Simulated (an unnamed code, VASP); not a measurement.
## YTlO2 in VASP and in the unnamed code

The input INCAR:

```
  ALGO = Normal
  EDIFF = 1E-6
  ENCUT = 520
  ISIF = 2
  ISMEAR = 0
  LASPH = T
  LCHARG = F
  LREAL = F
  LWAVE = F
  NBANDS = 26
  NELM = 100
  PREC = Accurate
  SIGMA = 0.05
```

KPOINTS

```
k-points
0
Gamma
  9 9 9
```

POSCAR

```
YTlO2
1.0
    1.7562310296      1.0139604577      7.1506218156
   -1.7562310296      1.0139604577      7.1506218156
    0.0000000000     -2.0279209154      7.1506218156
Y Tl O
1 1 2
Direct
    0.5000000000      0.5000000000      0.5000000000
    0.0000000000      0.0000000000      0.0000000000
    0.7756830000      0.7756830000      0.7756830000
    0.2243170000      0.2243170000      0.2243170000
```

Input for the unnamed code:

```yaml
crystal:
  lattice:
    - [1.7562310296, 1.0139604577, 7.1506218156]
    - [-1.7562310296, 1.0139604577, 7.1506218156]
    - [0.0, -2.0279209154, 7.1506218156]
  atoms:
    - { symbol: "Y", position: [0.5, 0.5, 0.5] }
    - { symbol: Tl, position: [0.0, 0.0, 0.0] }
    - { symbol: O, position: [0.775683, 0.775683, 0.775683] }
    - { symbol: O, position: [0.224317, 0.224317, 0.224317] }
basis:
  ecutwfc: 420
kpoints:
  mp_grid: { grid: [9, 9, 9] }
hamiltonian:
  xc: lda
scf:
  occupations: { method: gaussian, width: 0.05 }
output:
  forces: true
  stress: true
  eigenvalues: true
```

Change from the starting cell: strain +0.1000 x Voigt [0, 0, 1, 0, 0, 0], atoms carried along.

Alike in both runs: task single point; functional LDA; k mesh 9 × 9 × 9; occupations gaussian, width 0.05 eV; no spin polarisation.

|  | VASP | unnamed code |
| --- | --- | --- |
| version | VASP 6.6.1 | unnamed code |
| potentials or method | VASP PAW LDA potentials, release 64 (Y_sv, Tl_d, O) | scalar-relativistic, plane waves, PAW |
| plane-wave cutoff (eV) | 520 | 420 |
| valence electrons in the cell | 36 | 36 |

VASP gave:

* gap on the k mesh at the Fermi level (eV): 1.27
* least direct gap on the mesh (eV): 1.56
* pressure (GPa): -13.5
* traceless stress, the component that is largest in VASP (GPa): -5.59
* rms of the force components (eV/Å): 0.428

Task: Which values does the unnamed code return?

Result: gap on the k mesh at the Fermi level (eV): 1.28; least direct gap on the mesh (eV): 1.56; pressure (GPa): -13.6; traceless stress, the component that is largest in VASP (GPa): -5.57; rms of the force components (eV/Å): 0.433.

LDA's correlation is that of Perdew and Zunger in VASP and of Perdew and Wang (1992) in the unnamed code. Atom by atom the forces differ by 0.006 eV/Å (rms over components).

Neither program's run includes spin-orbit coupling.
